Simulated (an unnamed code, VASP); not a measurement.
**Two plane-wave programs on CaS**

```
Ca S
1.0
     0.00000    2.85237    2.85237
     2.85237    0.00000    2.85237
     2.85237    2.85237    0.00000
Ca S
1 1
Direct
  0.00000 0.00000 0.00000
  0.50000 0.50000 0.50000
```

Alike in both runs: task single point; functional PBE; k mesh 2 × 2 × 2; no spin polarisation.

```csv
,VASP,unnamed code
version,VASP 6.6.1,unnamed code
potentials or method,"VASP PAW PBE potentials, release 64 (Ca_sv, S)","scalar-relativistic, plane waves, PAW"
plane-wave cutoff (eV),500,420
occupations,"fermi-dirac, width 0.1 eV",fermi-dirac
valence electrons in the cell,16,16
```

|  | VASP | unnamed code | unnamed code less VASP |
| --- | --- | --- | --- |
| gap on the k mesh at the Fermi level (eV) | 2.17 | 2.18 | +0.007 |
| least direct gap on the mesh (eV) | 3.00 | 3.00 | +0.007 |
| pressure (GPa) | 3.4 | 3.3 | -0.17 |

The k mesh is coarse, so the values compare programs but aren't converged.

Cost of the runs:

|  | VASP | unnamed code |
| --- | --- | --- |
| wall time | not given | 2.6 s |
| run on | 1 core | 1 thread |
| processor | Intel Xeon Platinum 8375C (Ice Lake) | not recorded |
| launch command | `mpirun -np 1 vasp_std > vasp.out` | `dft run input.yaml --threads 1 --pin off --max-ram 1331MiB --backend cpu --events-out ev --progress --plain --runs-dir out` |

Each run was timed once on a shared host, so it is rough. A time includes anything else that the run computed. The unnamed code was a development build.
